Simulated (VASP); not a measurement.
# Ni: single point with LDA

The system is Ni.

```
CELL_PARAMETERS angstrom
0.00000 1.74570 1.74570
1.74570 0.00000 1.74570
1.74570 1.74570 0.00000
ATOMIC_POSITIONS crystal
Ni 0.00000 0.00000 0.00000
```

```yaml
Program: VASP 6.6.1
Task: single point
Functional: LDA
Potentials_or_basis: VASP PAW LDA potentials, release 64 (Ni)
Cutoff: 520 eV
k_mesh: 24 × 24 × 24
Occupations: gaussian, width 0.15 eV
Spin: collinear spin
Starting_moments: "[0.125] μB"
Fixed_moment: 0.125 μB
Dipole_correction: no
Further_INCAR_settings: ALGO = Fast; EDIFF = 1e-06; NBANDS = 15
```

The pressure is -13.5 GPa, the net moment is 0.12 μB per cell and the site moments are Ni +0.13 μB. The valence electrons inside the program's atomic spheres are Ni 9.36.

Wall time 2.5 min on 1 thread of Oxide Virtual Turin-like Processor, on a shared host, peak memory 0.17 GiB.

Caveat: the cell stands under tension; the total moment is fixed, so each spin has its own Fermi level and the state may be an excited one.
